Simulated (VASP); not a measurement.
# Sb2Te2Pt (an interface model) in VASP: single point with LDA

Aim: the single point of Sb2Te2Pt (an interface model) with LDA.

Program: VASP 6.6.1. These are calculated values, not measurements. Logs are shortened: lines on timing, memory, paths and dates and some standing lists are left out, and cuts for length are marked.

### Step 1. The cell of the first run

The cell holds layers of an interface, 5 atoms: a = 3.972 Å, b = 3.972 Å, c = 22.430 Å, α = 90.00°, β = 90.00°, γ = 120.00°.

### Step 2. Single point, LDA

INCAR reads:

```
SYSTEM = Sb2Te2Pt
PREC = Accurate
ENCUT = 400
EDIFF = 1E-6
ISMEAR = 0
SIGMA = 0.04
LREAL = .FALSE.
LASPH = .TRUE.
NELM = 120
ALGO = Normal
ISIF = 2
LWAVE = .FALSE.
LCHARG = .FALSE.
LDIPOL = .TRUE.
IDIPOL = 3
DIPOL = 0.5 0.5 0.489
NBANDS = 24
GGA_COMPAT = .FALSE.
NELMDL = -8
```

KPOINTS reads:

```
regular mesh
0
G
  12 12 1
  0 0 0
```

POSCAR reads:

```
Sb2Te2Pt
1.0
    3.9715880541      0.0000000000      0.0000000000
   -1.9857940271      3.4394961482      0.0000000000
    0.0000000000      0.0000000000     22.4300000000
Te Pt Sb
2 1 2
Direct
    0.3333333333      0.6666666667      0.3362750217
    0.6666666667      0.3333333333      0.4576746321
    0.0000000000      0.0000000000      0.3969565281
    0.0000000000      0.0000000000      0.5911317365
    0.6666666667      0.3333333333      0.6646852202
```

Potentials or basis: VASP PAW LDA potentials, release 64 (Te, Pt, Sb).

Run with:

```sh
$ cat potpaw_LDA.64/Te/POTCAR potpaw_LDA.64/Pt/POTCAR potpaw_LDA.64/Sb/POTCAR > POTCAR
$ mpirun -np 1 vasp_std > vasp.out
```

OUTCAR:

```text
SYSTEM = Sb2Te2Pt
   PREC = Accurate
   ENCUT = 400
   EDIFF = 1E-6
   ISMEAR = 0
   LREAL = .FALSE.
   LASPH = .TRUE.
   NELM = 120
   ISIF = 2
   NELMDL = -8

 ion  position               nearest neighbor table
   1  0.333  0.667  0.336-   3 2.67   3 2.67   3 2.67   2 3.56   2 3.56   2 3.56
   2  0.667  0.333  0.458-   3 2.67   3 2.67   3 2.67   1 3.56   1 3.56   1 3.56
   3  0.000  0.000  0.397-   1 2.67   1 2.67   1 2.67   2 2.67   2 2.67   2 2.67
   4  0.000  0.000  0.591-   5 2.82   5 2.82   5 2.82
   5  0.667  0.333  0.665-   4 2.82   4 2.82   4 2.82

  LATTYP: Found a hexagonal cell.
 ALAT       =     3.9715880541
 C/A-ratio  =     5.6476149325

  Lattice vectors:

 A1 = (   3.9715880541,   0.0000000000,   0.0000000000)
 A2 = (  -1.9857940271,   3.4394961482,   0.0000000000)
 A3 = (   0.0000000000,   0.0000000000,  22.4300000000)

Analysis of symmetry for initial positions (statically):
=====================================================================
 Subroutine PRICEL returns:
 Original cell was already a primitive cell.

 Routine SETGRP: Setting up the symmetry group for a
 hexagonal supercell.

 Subroutine GETGRP returns: Found  6 space group operations
 (whereof  6 operations were pure point group operations)
 out of a pool of 24 trial point group operations.

The static configuration has the point symmetry C_3v.

Analysis of symmetry for dynamics (positions and initial velocities):
=====================================================================
 Subroutine PRICEL returns:
 Original cell was already a primitive cell.

 Routine SETGRP: Setting up the symmetry group for a
 hexagonal supercell.

 Subroutine GETGRP returns: Found  6 space group operations
 (whereof  6 operations were pure point group operations)
 out of a pool of 24 trial point group operations.

The dynamic configuration has the point symmetry C_3v.

 Subroutine INISYM returns: Found  6 space group operations
 (whereof  6 operations are pure point group operations),
 and found     1 'primitive' translations

----------------------------------------------------------------------------------------

                                     Primitive cell

  volume of cell :     306.3997

  direct lattice vectors                    reciprocal lattice vectors
     3.971588054  0.000000000  0.000000000     0.251788450  0.145370129  0.000000000
    -1.985794027  3.439496148  0.000000000     0.000000000  0.290740259  0.000000000
     0.000000000  0.000000000 22.430000000     0.000000000  0.000000000  0.044583148

  length of vectors
     3.971588054  3.971588054 22.430000000     0.290740259  0.290740259  0.044583148

  position of ions in fractional coordinates (direct lattice)
     0.333333333  0.666666667  0.336275022
     0.666666667  0.333333333  0.457674632
     0.000000000  0.000000000  0.396956528
     0.000000000  0.000000000  0.591131737
     0.666666667  0.333333333  0.664685220

  ion indices of the primitive-cell ions
   primitive index   ion index
                 1           1
                 2           2
                 3           3
                 4           4
                 5           5

----------------------------------------------------------------------------------------

 KPOINTS: regular mesh

Automatic generation of k-mesh.
 Grid dimensions read from file:
 generate k-points for:   12   12    1

 Generating k-lattice:

  Cartesian coordinates                     Fractional coordinates (reciprocal lattice)
     0.020982371  0.012114177  0.000000000     0.083333333  0.000000000  0.000000000
     0.000000000  0.024228355  0.000000000     0.000000000  0.083333333  0.000000000
     0.000000000  0.000000000  0.044583148     0.000000000  0.000000000  1.000000000

  Length of vectors
     0.024228355  0.024228355  0.044583148

  Shift w.r.t. Gamma in fractional coordinates (k-lattice)
     0.000000000  0.000000000  0.000000000

 Subroutine IBZKPT returns following result:
 ===========================================

 Found     19 irreducible k-points:

 Following reciprocal coordinates:
            Coordinates               Weight
  0.000000  0.000000  0.000000      1.000000
  0.083333 -0.000000  0.000000      6.000000
  0.166667 -0.000000  0.000000      6.000000
  0.250000 -0.000000  0.000000      6.000000
  0.333333 -0.000000  0.000000      6.000000
  0.416667 -0.000000  0.000000      6.000000
[... 11 lines left out ...]
  0.333333  0.250000  0.000000     12.000000
  0.333333  0.333333  0.000000      2.000000
   k-points           NKPTS =     19   k-points in BZ     NKDIM =     19   number of bands    NBANDS=     24
   number of dos      NEDOS =    301   number of ions     NIONS =      5
   total plane-waves  NPLWV = 117600
   dimension x,y,z NGX =    28 NGY =   28 NGZ =  150
   dimension x,y,z NGXF=    56 NGYF=   56 NGZF=  300
   ions per type =               2   1   2
   NGX,Y,Z   is equivalent  to a cutoff of  11.72, 11.72, 11.12 a.u.
   NGXF,Y,Z  is equivalent  to a cutoff of  23.44, 23.44, 22.24 a.u.
 SYSTEM =  Sb2Te2Pt
   PREC   = accura    normal or accurate (medium, high low for compatibility)
   ISTART =      0    job   : 0-new  1-cont  2-samecut
   ICHARG =      2    charge: 1-file 2-atom 10-const
   ISPIN  =      1    spin polarized calculation?
   LNONCOLLINEAR =      F non collinear calculations
   LSORBIT =      F    spin-orbit coupling
   LASPH  =      T    aspherical Exc in radial PAW
   ENCUT  =  400.0 eV  29.40 Ry    5.42 a.u.   6.48  6.48 36.58*2*pi/ulx,y,z
   NELM   =    120;   NELMIN=  2; NELMDL= -8     # of ELM steps
   EDIFF  = 0.1E-05   stopping-criterion for ELM
   LREAL  =      F    real-space projection
   EDIFFG = 0.1E-04   stopping-criterion for IOM
   NSW    =      0    number of steps for IOM
   IBRION =     -1    ionic relax: 0-MD 1-quasi-New 2-CG
   NFREE  =      0    steps in history (QN), initial steepest desc. (CG)
   ISIF   =      2    stress and relaxation
   ISYM   =      2    0-nonsym 1-usesym 2-fastsym
   POTIM  = 0.5000    time-step for ionic-motion
   TEBEG  =    0.0;   TEEND  =   0.0 temperature during run
   PSTRESS=    0.0 pullay stress
   NELECT =      32.0000    total number of electrons
   NUPDOWN=      -1.0000    fix difference up-down
   EMIN   =  10.00;   EMAX   =-10.00  energy-range for DOS
   EFERMI =   0.00;   METHOD = LEGACY
   ISMEAR =     0;   SIGMA  =   0.04  broadening in eV -4-tet -1-fermi 0-gaus
   EFERMI_NEDOS =   21; number of points for ismear=-14 and -15
   IALGO  =     38    algorithm
   IMIX   =      4    mixing-type and parameters
     AMIX     =   0.40;   BMIX     =  1.00
     AMIX_MAG =   1.60;   BMIX_MAG =  1.00
  volume/ion in A,a.u.               =      61.28       413.54
  Fermi-wavevector in a.u.,A,eV,Ry     =   0.770954  1.456893  8.086905  0.594371
  Thomas-Fermi vector in A             =   1.872269
   LORBIT       =      0    0 simple, 1 ext, 2 COOP (PROOUT), +10 PAW based schemes
   GGA     = CA    functional components
   LHFCALC =     F    Hartree Fock is set to
   AEXX    =    0.0000 exact exchange contribution
   IVDW    =     0    specifies the selected vdW correction
   LEPSILON=     F    determine dielectric tensor
   LRPA    =     F    only Hartree local field effects (RPA)
 non-spin polarized calculation
 Gauss-broadening in eV      SIGMA  =   0.04
  energy-cutoff  :      400.00
  volume of cell :      306.40
 maximum number of plane-waves:      5653
 NGX is ok and might be reduce to    28
   NGX = 13   NGY = 13   NGZ = 73

 dipolmoment           0.000000      0.000000      0.001000 electrons x Angstroem

 number of electron      32.0000000 magnetization

 dipolmoment           0.000000      0.000000     -0.004052 electrons x Angstroem

 Free energy of the ion-electron system (eV)
  ---------------------------------------------------
  ext. energy  EPLUGINS =         0.00000000
  ---------------------------------------------------
  free energy    TOTEN  =       -25.29780583 eV

  energy without entropy =      -25.29571277  energy(sigma->0) =      -25.29675930

 E-fermi :   0.9315     XC(G=0):  -5.1693

 val. band max:        0.9158973644   @ k =   0.0833   0.0833   0.0000
 cond. band min:       0.9743194601   @ k =   0.3333   0.2500   0.0000
 fundamental gap:      0.0584220957
 Fermi energy:         0.9314999753

 k-point     1 :       0.0000    0.0000    0.0000
  band No.  band energies     occupation
      1     -12.7798      2.00000
      2     -11.5412      2.00000
      3     -10.5955      2.00000
      4      -6.3949      2.00000
      5      -4.9286      2.00000
      6      -4.9286      2.00000
[... 16 lines left out ...]
     23       4.8851      0.00000
     24       4.9576      0.00000

 k-point     2 :       0.0833   -0.0000    0.0000
  band No.  band energies     occupation
      1     -12.7010      2.00000
      2     -11.4607      2.00000
      3     -10.5917      2.00000
      4      -6.3702      2.00000
      5      -4.9415      2.00000
      6      -4.8892      2.00000
[... 16 lines left out ...]
     23       4.9854      0.00000
     24       5.2605      0.00000

 k-point     3 :       0.1667   -0.0000    0.0000
  band No.  band energies     occupation
      1     -12.4716      2.00000
      2     -11.2245      2.00000
      3     -10.5817      2.00000
      4      -6.3247      2.00000
      5      -4.9567      2.00000
      6      -4.7827      2.00000
[... 16 lines left out ...]
     23       5.1048      0.00000
     24       5.3143      0.00000

 k-point     4 :       0.2500   -0.0000    0.0000
  band No.  band energies     occupation
      1     -12.1149      2.00000
      2     -10.8674      2.00000
      3     -10.5491      2.00000
      4      -6.3673      2.00000
      5      -4.9864      2.00000
      6      -4.6479      2.00000
[... 16 lines left out ...]
     23       5.5079      0.00000
     24       5.5542      0.00000

 k-point     5 :       0.3333   -0.0000    0.0000
  band No.  band energies     occupation
      1     -11.6793      2.00000
      2     -10.6865      2.00000
      3     -10.2334      2.00000
      4      -6.6995      2.00000
      5      -5.2681      2.00000
      6      -4.5454      2.00000
[... 16 lines left out ...]
     23       5.5107      0.00000
     24       5.9864      0.00000

 k-point     6 :       0.4167   -0.0000    0.0000
  band No.  band energies     occupation
      1     -11.2522      2.00000
      2     -10.7347      2.00000
      3      -9.6759      2.00000
      4      -7.3051      2.00000
      5      -5.7924      2.00000
      6      -4.5047      2.00000
[... 16 lines left out ...]
     23       5.4008      0.00000
     24       5.8618      0.00000
[... 244 lines left out ...]
 k-point    16 :       0.4167    0.1667    0.0000
  band No.  band energies     occupation
      1     -10.9060      2.00000
      2     -10.7957      2.00000
      3      -9.0950      2.00000
      4      -7.7824      2.00000
      5      -5.8141      2.00000
      6      -4.6948      2.00000
[... 16 lines left out ...]
     23       5.9945      0.00000
     24       6.5651      0.00000

 k-point    17 :       0.2500    0.2500    0.0000
  band No.  band energies     occupation
      1     -11.1562      2.00000
      2     -10.6879      2.00000
      3      -9.4793      2.00000
      4      -7.3113      2.00000
      5      -5.3331      2.00000
      6      -4.8173      2.00000
[... 16 lines left out ...]
     23       6.2087      0.00000
     24       6.6411      0.00000

 k-point    18 :       0.3333    0.2500    0.0000
  band No.  band energies     occupation
      1     -10.8956      2.00000
      2     -10.7256      2.00000
      3      -8.9212      2.00000
      4      -7.8585      2.00000
      5      -5.5518      2.00000
      6      -4.7897      2.00000
[... 16 lines left out ...]
     23       6.5087      0.00000
     24       6.7788      0.00000

 k-point    19 :       0.3333    0.3333    0.0000
  band No.  band energies     occupation
      1     -10.8180      2.00000
      2     -10.7163      2.00000
      3      -8.4110      2.00000
      4      -8.3340      2.00000
      5      -5.4479      2.00000
      6      -4.8502      2.00000
[... 16 lines left out ...]
     23       6.5866      0.00000
     24       7.1996      0.00000

------------------------ aborting loop because EDIFF is reached ----------------------------------------

 vacuum level on the upper side and lower side of the slab       (xc-potential included)        -0.136        -0.118

  FORCE on cell =-STRESS in cart. coord.  units (eV):
  Direction    XX          YY          ZZ          XY          YZ          ZX
  --------------------------------------------------------------------------------------
  -------------------------------------------------------------------------------------
  Total        0.1859390      0.1859390      0.2765567     -0.0000000     -0.0000000      0.0000000
  in kB        0.9722834      0.9722834      1.4461272     -0.0000000     -0.0000000      0.0000000
  external PRESSURE =       1.1302313 kB  Pullay stress =       0.0000000 kB

 VOLUME and BASIS-vectors are now :
 -----------------------------------------------------------------------------
  energy-cutoff  :      400.00
  volume of cell :      306.40
      direct lattice vectors                 reciprocal lattice vectors
     3.971588054  0.000000000  0.000000000     0.251788450  0.145370129  0.000000000
    -1.985794027  3.439496148  0.000000000     0.000000000  0.290740259  0.000000000
     0.000000000  0.000000000 22.430000000     0.000000000  0.000000000  0.044583148

 POSITION                                       TOTAL-FORCE (eV/Angst)
 -----------------------------------------------------------------------------------
     -0.00000      2.29300      7.54265        -0.000000     -0.000000     -0.036556
      1.98579      1.14650     10.26564         0.000000     -0.000000      0.047357
      0.00000      0.00000      8.90373         0.000000     -0.000000      0.002583
      0.00000      0.00000     13.25908        -0.000000     -0.000000     -0.160957
      1.98579      1.14650     14.90889         0.000000      0.000000      0.147574
 -----------------------------------------------------------------------------------
    total drift:                               -0.000000      0.000000     -0.000842

  FREE ENERGIE OF THE ION-ELECTRON SYSTEM (eV)
  ---------------------------------------------------
  free  energy   TOTEN  =       -25.2978058316 eV

  energy  without entropy=      -25.2957127739  energy(sigma->0) =      -25.29675930

 vacuum level on the upper side and lower side of the slab         5.319         5.350
```

Run time: 3 min. Hardware: 1 thread of Intel Xeon 8481C, shared host; peak memory 0.33 GiB.

Results:

| Quantity | Value |
| --- | --- |
| Free energy | -25.2978 eV |
| Largest force | 0.161 eV/Å |
| Band gap on the k mesh | zero (bands 16 and 17 overlap by 0.03 eV) |

Forces in eV/Å, atoms in the order of the input:
```
Te   0.000  0.000 -0.037
Te   0.000  0.000  0.047
Pt   0.000  0.000  0.003
Sb   0.000  0.000 -0.161
Sb   0.000  0.000  0.148
```

Caveat: spin-orbit coupling is left out, which moves the levels of the heavy elements.

The gap in the log of VASP goes by the Fermi energy; the results here count the filled bands.